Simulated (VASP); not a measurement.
# HgTe (P3_221) in VASP: phonons with r2SCAN

Aim: the phonons of HgTe with r2SCAN.

Everything below comes from runs of VASP 6.6.1. Logs are shortened: lines on timing, memory, paths and dates and some standing lists are left out, and cuts for length are marked.

## 1. The cell of the first run

The structure is trigonal, space group P3_221 (No. 154). The conventional cell has a = 4.675 Å, b = 4.675 Å, c = 10.382 Å, α = 90.00°, β = 90.00°, γ = 120.00°. Within 3.7 Å of Hg (site symmetry 2) lie 6 Te at 2.71 to 3.69 Å. Within 3.7 Å of Te (site symmetry 2) lie 6 Hg at 2.71 to 3.69 Å.

## 2. Phonons, r2SCAN

Input file INCAR:

```
SYSTEM = HgTe
PREC = Accurate ; ENCUT = 520
EDIFF = 1E-8 ; ISMEAR = 0
SIGMA = 0.05 ; LREAL = .FALSE.
LASPH = .TRUE. ; NELM = 60
ALGO = Normal ; ISIF = 2
LWAVE = .FALSE. ; LCHARG = .TRUE.
METAGGA = R2SCAN ; LMIXTAU = .TRUE.
NBANDS = 36 ; IBRION = 6
NFREE = 2 ; POTIM = 0.015
NSW = 1 ; LUSENCCL = .FALSE.
```

Input file KPOINTS:

```
regular mesh
0
G
  6 6 4
  0 0 0
```

Input file POSCAR:

```
HgTe
1.0
    4.6754953177      0.0000000000      0.0000000000
   -2.3377476588      4.0490977204      0.0000000000
    0.0000000000      0.0000000000     10.3823415939
Hg Te
3 3
Direct
    0.6907651438      0.6907651438      0.0000000000
    0.3092348562      0.0000000000      0.6666666667
    0.0000000000      0.3092348562      0.3333333333
    0.5113084227      0.5113084227      0.5000000000
    0.4886915773      0.0000000000      0.1666666667
    0.0000000000      0.4886915773      0.8333333333
```

Potentials or basis: VASP PAW PBE potentials, release 64 (Hg, Te).

The run is started by

```
cat potpaw_PBE.64/Hg/POTCAR potpaw_PBE.64/Te/POTCAR > POTCAR
mpirun -np 1 vasp_std > vasp.out
```

OUTCAR:

```text
SYSTEM = HgTe
   PREC = Accurate
   ENCUT = 520
   EDIFF = 1E-8
   ISMEAR = 0
   LREAL = .FALSE.
   LASPH = .TRUE.
   NELM = 60
   ISIF = 2
   METAGGA = R2SCAN
   IBRION = 6
   NFREE = 2
   POTIM = 0.015
   NSW = 1

 ion  position               nearest neighbor table
   1  0.691  0.691  0.000-   5 2.71   6 2.71   5 3.36   6 3.36   6 3.69   5 3.69
   2  0.309  0.000  0.667-   6 2.71   4 2.71   6 3.36   4 3.36   6 3.69   4 3.69
   3  0.000  0.309  0.333-   5 2.71   4 2.71   5 3.36   4 3.36   5 3.69   4 3.69
   4  0.511  0.511  0.500-   2 2.71   3 2.71   2 3.36   3 3.36   3 3.69   2 3.69
   5  0.489  0.000  0.167-   3 2.71   1 2.71   3 3.36   1 3.36   3 3.69   1 3.69
   6  0.000  0.489  0.833-   2 2.71   1 2.71   2 3.36   1 3.36   2 3.69   1 3.69

  LATTYP: Found a hexagonal cell.
 ALAT       =     4.6754953177
 C/A-ratio  =     2.2205864595

  Lattice vectors:

 A1 = (   4.6754953177,   0.0000000000,   0.0000000000)
 A2 = (  -2.3377476588,   4.0490977204,   0.0000000000)
 A3 = (   0.0000000000,   0.0000000000,  10.3823415939)

Analysis of symmetry for initial positions (statically):
=====================================================================
 Subroutine PRICEL returns:
 Original cell was already a primitive cell.

 Routine SETGRP: Setting up the symmetry group for a
 hexagonal supercell.

 Subroutine GETGRP returns: Found  6 space group operations
 (whereof  2 operations were pure point group operations)
 out of a pool of 24 trial point group operations.

The static configuration has the point symmetry C_2 .
 The point group associated with its full space group is D_3 .

Analysis of symmetry for dynamics (positions and initial velocities):
=====================================================================
 Subroutine PRICEL returns:
 Original cell was already a primitive cell.

 Routine SETGRP: Setting up the symmetry group for a
 hexagonal supercell.

 Subroutine GETGRP returns: Found  6 space group operations
 (whereof  2 operations were pure point group operations)
 out of a pool of 24 trial point group operations.

The dynamic configuration has the point symmetry C_2 .
 The point group associated with its full space group is D_3 .

 Subroutine INISYM returns: Found  6 space group operations
 (whereof  2 operations are pure point group operations),
 and found     1 'primitive' translations

----------------------------------------------------------------------------------------

                                     Primitive cell

  volume of cell :     196.5537

  direct lattice vectors                    reciprocal lattice vectors
     4.675495318  0.000000000  0.000000000     0.213881083  0.123484301 -0.000000000
    -2.337747659  4.049097720  0.000000000     0.000000000  0.246968601  0.000000000
     0.000000000  0.000000000 10.382341594     0.000000000 -0.000000000  0.096317386

  length of vectors
     4.675495318  4.675495318 10.382341594     0.246968601  0.246968601  0.096317386

  position of ions in fractional coordinates (direct lattice)
     0.690765144  0.690765144  0.000000000
     0.309234856  0.000000000  0.666666667
     1.000000000  0.309234856  0.333333333
     0.511308423  0.511308423  0.500000000
     0.488691577  0.000000000  0.166666667
     1.000000000  0.488691577  0.833333333

  ion indices of the primitive-cell ions
   primitive index   ion index
                 1           1
                 2           2
                 3           3
                 4           4
                 5           5
                 6           6

----------------------------------------------------------------------------------------
[... 79 lines left out ...]
   PSTRESS=    0.0 pullay stress
   NELECT =      54.0000    total number of electrons
   NUPDOWN=      -1.0000    fix difference up-down
   EMIN   =  10.00;   EMAX   =-10.00  energy-range for DOS
   EFERMI =   0.00;   METHOD = LEGACY
   ISMEAR =     0;   SIGMA  =   0.05  broadening in eV -4-tet -1-fermi 0-gaus
   EFERMI_NEDOS =   21; number of points for ismear=-14 and -15
   IALGO  =     38    algorithm
   IMIX   =      4    mixing-type and parameters
     AMIX     =   0.40;   BMIX     =  1.00
     AMIX_MAG =   1.60;   BMIX_MAG =  1.00
  volume/ion in A,a.u.               =      32.76       221.07
  Fermi-wavevector in a.u.,A,eV,Ry     =   1.064255  2.011150 15.410484  1.132639
  Thomas-Fermi vector in A             =   2.199767
   LORBIT       =      0    0 simple, 1 ext, 2 COOP (PROOUT), +10 PAW based schemes
   METAGGA = R2SCAN    functional components
   LHFCALC =     F    Hartree Fock is set to
   AEXX    =    0.0000 exact exchange contribution
   IVDW    =     0    specifies the selected vdW correction
   LEPSILON=     F    determine dielectric tensor
   LRPA    =     F    only Hartree local field effects (RPA)
 finite differences with symmetry
 non-spin polarized calculation
 Gauss-broadening in eV      SIGMA  =   0.05
  energy-cutoff  :      520.00
  volume of cell :      196.55
 maximum number of plane-waves:      5325
 NGX is ok and might be reduce to    36
   NGX = 17   NGY = 17   NGZ = 39

--------------------------------------- Ionic step        1  -------------------------------------------

 number of electron      53.9999998 magnetization

 Free energy of the ion-electron system (eV)
  ---------------------------------------------------
  ext. energy  EPLUGINS =         0.00000000
  ---------------------------------------------------
  free energy    TOTEN  =      -225.26933325 eV

  energy without entropy =     -225.26933325  energy(sigma->0) =     -225.26933325

------------------------ aborting loop because EDIFF is reached ----------------------------------------

  FORCE on cell =-STRESS in cart. coord.  units (eV):
  Direction    XX          YY          ZZ          XY          YZ          ZX
  --------------------------------------------------------------------------------------
  -------------------------------------------------------------------------------------
  Total        0.1427485      0.1427485      0.1856311      0.0000000      0.0000000     -0.0000000
  in kB        1.1635927      1.1635927      1.5131435      0.0000000      0.0000000     -0.0000000
  external PRESSURE =       1.2801096 kB  Pullay stress =       0.0000000 kB
[... 307 lines left out ...]
--------------------------------------- Ionic step        9  -------------------------------------------

 number of electron      53.9999998 magnetization

 Free energy of the ion-electron system (eV)
  ---------------------------------------------------
  ext. energy  EPLUGINS =         0.00000000
  ---------------------------------------------------
  free energy    TOTEN  =      -225.26863752 eV

  energy without entropy =     -225.26863752  energy(sigma->0) =     -225.26863752

 E-fermi :   3.1651     XC(G=0):  -9.5747

 val. band max:        2.9428311826   @ k =   0.0000   0.0000   0.5000
 cond. band min:       3.8761269531   @ k =   0.0000   0.0000   0.0000
 fundamental gap:      0.9332957705
 Fermi energy:         3.1651479254

 k-point     1 :       0.0000    0.0000    0.0000
  band No.  band energies     occupation
      1      -9.2928      2.00000
      2      -8.3957      2.00000
      3      -8.3744      2.00000
      4      -4.5862      2.00000
      5      -4.5752      2.00000
      6      -4.2965      2.00000
[... 925 lines left out ...]
     35       9.2929      0.00000
     36       9.2954      0.00000

 [... further k-points ...]

------------------------ aborting loop because EDIFF is reached ----------------------------------------

  FORCE on cell =-STRESS in cart. coord.  units (eV):
  Direction    XX          YY          ZZ          XY          YZ          ZX
  --------------------------------------------------------------------------------------
  -------------------------------------------------------------------------------------
  Total        0.2085244      0.0823161      0.1871616      0.0369700      0.1063871      0.0628195
  in kB        1.6997548      0.6709874      1.5256192      0.3013555      0.8671980      0.5120632
  external PRESSURE =       1.2987871 kB  Pullay stress =       0.0000000 kB
[... 21 lines left out ...]
  FREE ENERGIE OF THE ION-ELECTRON SYSTEM (eV)
  ---------------------------------------------------
  free  energy   TOTEN  =      -225.2686375236 eV

  energy  without entropy=     -225.2686375236  energy(sigma->0) =     -225.26863752

 INTERNAL STRAIN TENSORS FROM DISPLACED ATOMS
 ============================================

 INTERNAL STRAIN TENSOR FOR ION    1 for displacements in x,y,z  (eV/Angst):
          X           Y           Z          XY          YZ          ZX
  --------------------------------------------------------------------------------
  x     1.86886    -1.08537     0.51568     0.59692    -0.97844    -0.39911
  y     0.08160     1.27544     0.89319    -0.78785     0.39911     0.51758
  z    -1.46438     1.46438     0.00000    -0.84546     1.01990     0.58884

 INTERNAL STRAIN TENSOR FOR ION    6 for displacements in x,y,z  (eV/Angst):
          X           Y           Z          XY          YZ          ZX
  --------------------------------------------------------------------------------
  x    -5.90671    -0.71024    -3.65750     2.54278    -0.92903     2.90980
  y     3.18767     8.27322     6.33498    -0.33790    -2.90979    -2.43092
  z     4.22332    -4.22332     0.00000    -2.43834     7.13265    -4.11804

 Eigenvectors and eigenvalues of the dynamical matrix
 ----------------------------------------------------

   1 f  =    5.332232 THz    33.503401 2PiTHz  177.864111 cm-1    22.052329 meV
             X         Y         Z           dx          dy          dz
      1.614835  2.796976  0.000000     0.269489   -0.155589   -0.254515
      1.445826  0.000000  6.921561     0.000000    0.311179   -0.254515
     -0.722913  1.252122  3.460781    -0.269489   -0.155589   -0.254515
      1.195310  2.070338  5.191171     0.228801   -0.132098    0.319255
      2.284875  0.000000  1.730390     0.000000    0.264196    0.319255
     -1.142438  1.978760  8.651951    -0.228801   -0.132098    0.319255
[... 145 lines left out ...]
  18 f/i=    0.003258 THz     0.020468 2PiTHz    0.108661 cm-1     0.013472 meV
             X         Y         Z           dx          dy          dz
      1.614835  2.796976  0.000000    -0.001967    0.001136   -0.452439
      1.445826  0.000000  6.921561     0.000000   -0.002272   -0.452439
     -0.722913  1.252122  3.460781     0.001967    0.001136   -0.452439
      1.195310  2.070338  5.191171     0.000177   -0.000102   -0.358646
      2.284875  0.000000  1.730390     0.000000    0.000205   -0.358646
     -1.142438  1.978760  8.651951    -0.000177   -0.000102   -0.358646

 ELASTIC MODULI CONTR FROM IONIC RELAXATION (kBar)
 Direction    XX          YY          ZZ          XY          YZ          ZX
 --------------------------------------------------------------------------------
 XX        -360.3202   -192.0289   -314.7095     -0.0000    -74.3846     -0.0000
 YY        -192.0289   -360.3202   -314.7095     -0.0000     74.3846      0.0000
 ZZ        -314.7095   -314.7095   -359.2613     -0.0000      0.0000      0.0000
 XY          -0.0000     -0.0000     -0.0000    -84.1457      0.0000    -74.3847
 YZ         -74.3846     74.3846      0.0000      0.0000   -177.1693     -0.0000
 ZX          -0.0000      0.0000      0.0000    -74.3847     -0.0000   -177.1696
 --------------------------------------------------------------------------------
```

Wall time 32 min (1 × NVIDIA H100 80GB with 1 thread of AMD EPYC 7R13 (Zen 3), shared host); peak memory 1.9 GiB.

Results:

```
Highest phonon frequency at Γ, LO-TO splitting left out : 178 cm⁻¹
```

Phonon frequencies in cm⁻¹ (negative: imaginary):
```tsv
q point	frequencies
(0.000, 0.000, 0.000)	0 0 0 19 31 31 31 51 51 54 60 60 112 124 124 173 173 178
```

Caveat: the PAW data sets were made with another functional, which shifts forces and pressure a little; spin-orbit coupling is left out, which moves the levels of the heavy elements.
